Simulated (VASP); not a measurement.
Input of a VASP 6.6.1 run:

File INCAR:

```
PREC     = Accurate       # precision mode
ENCUT    = 500            # plane-wave cutoff, eV
EDIFF    = 1E-7           # SCF threshold, eV
ISMEAR   = -1             # smearing method
SIGMA    = 0.08           # smearing width, eV
LREAL    = F              # projectors in reciprocal space
LASPH    = T              # aspherical terms in the spheres
NELM     = 120            # most SCF steps
ALGO     = Normal         # electronic algorithm
ISIF     = 3              # what is computed and relaxed
LWAVE    = F              # write WAVECAR
LCHARG   = F              # write CHGCAR
GGA      = PE             # functional
IBRION   = 2              # ionic algorithm
NSW      = 60             # ionic steps
EDIFFG   = -0.005         # ionic threshold
GGA_COMPAT= F            
NELMIN   = 4
```

The input KPOINTS:

```
regular mesh
0
Gamma
  12 12 12
```

The input POSCAR:

```
Si
1.0
    0.0000000000      2.7144176166      2.7144176166
    2.7144176166      0.0000000000      2.7144176166
    2.7144176166      2.7144176166      0.0000000000
Si
2
Direct
   -0.1250000000     -0.1250000000     -0.1250000000
    0.1250000000      0.1250000000      0.1250000000
```

Potentials or basis: VASP PAW PBE potentials, release 64 (Si).

Command:

```console
$ cat potpaw_PBE.64/Si/POTCAR > POTCAR
$ mpirun -np 1 vasp_std > vasp.out
```

Q: What does it give for the relaxed cell?

A: a = 3.867 Å, b = 3.867 Å, c = 3.867 Å, α = 60.00°, β = 60.00°, γ = 60.00°.

Q: Estimate the space group after relaxing (to 0.1 Å).

A: Fd-3m (No. 227).

Final structure:
```cif
data_structure
_symmetry_space_group_name_H-M 'P 1'
_symmetry_Int_Tables_number 1
_cell_length_a 3.8668
_cell_length_b 3.8668
_cell_length_c 3.8668
_cell_angle_alpha 60.000
_cell_angle_beta 60.000
_cell_angle_gamma 60.000
_cell_volume 40.88
loop_
_atom_site_label
_atom_site_type_symbol
_atom_site_fract_x
_atom_site_fract_y
_atom_site_fract_z
_atom_site_occupancy
Si1 Si 0.87500 0.87500 0.87500 1
Si2 Si 0.12500 0.12500 0.12500 1
```

The PBE cell relaxation behind this (2 atoms in its input) took 49 s (wall time) on one MPI rank of Intel Xeon 8481C. The host was shared with other jobs, which can slow a run.
